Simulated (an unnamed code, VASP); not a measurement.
# Sn in VASP and in the unnamed code

The input INCAR:

```
PREC = Accurate ; ENCUT = 520
EDIFF = 1E-6 ; ISMEAR = 0
SIGMA = 0.15 ; LREAL = False
LASPH = True ; NELM = 60
ALGO = Fast ; ISIF = 2
LWAVE = False ; LCHARG = False
GGA = PS ; NBANDS = 21
```

The input KPOINTS:

```
Automatic mesh
0
Gamma
  16 16 16
```

Contents of POSCAR:

```
Sn
1.0
   -2.9842425621      2.9842425621      1.5513229292
    2.9842425621     -2.9842425621      1.5513229292
    2.9842425621      2.9842425621     -1.5513229292
Sn
2
Direct
    0.7500000000      0.2500000000      0.5000000000
    0.0000000000      0.0000000000      0.0000000000
```

Input for the unnamed code:

```yaml
crystal:
  lattice:
    - [-2.9842425621, 2.9842425621, 1.5513229292]
    - [2.9842425621, -2.9842425621, 1.5513229292]
    - [2.9842425621, 2.9842425621, -1.5513229292]
  atoms:
    - { symbol: Sn, position: [0.75, 0.25, 0.5] }
    - { symbol: Sn, position: [0.0, 0.0, 0.0] }
basis:
  ecutwfc: 420
kpoints:
  mp_grid: { grid: [16, 16, 16] }
hamiltonian:
  xc: pbesol
scf:
  occupations: { method: gaussian, width: 0.15 }
output:
  forces: true
  stress: true
  eigenvalues: true
```

Change from the starting cell: strain +0.015 along x and y, -0.030 along z, atoms carried along.

Alike in both runs: task single point; functional PBEsol; k mesh 16 × 16 × 16; occupations gaussian, width 0.15 eV; no spin polarisation.

|  | VASP | unnamed code |
| --- | --- | --- |
| version | VASP 6.6.1 | unnamed code |
| potentials or method | VASP PAW PBE potentials, release 64 (Sn_d) | scalar-relativistic, plane waves, PAW |
| plane-wave cutoff (eV) | 520 | 420 |
| valence electrons in the cell | 28 | 28 |

```tsv
	VASP	unnamed code	unnamed code less VASP
gap on the k mesh at the Fermi level (eV)	none	none	-
pressure (GPa)	-1.4	-1.4	+0.07
traceless stress, the component that is largest in VASP (GPa)	1.87	1.87	+0.002
```

VASP's potentials were made for PBE, not for PBEsol. A gap of «none» marks a metal or a gap that the smearing closes.

Time and hardware:

- unnamed code: 19 s of wall time on 1 thread of an Intel Xeon Platinum 8259CL (Skylake/Cascade Lake), started by `dft run input.yaml --threads 1 --pin off --max-ram 2560MiB --backend cpu --events-out ev --progress --plain --runs-dir out`.

Each time is that of a single run on a shared host, so it is rough. A run may also have computed things that aren't shown. The unnamed code was a development build.
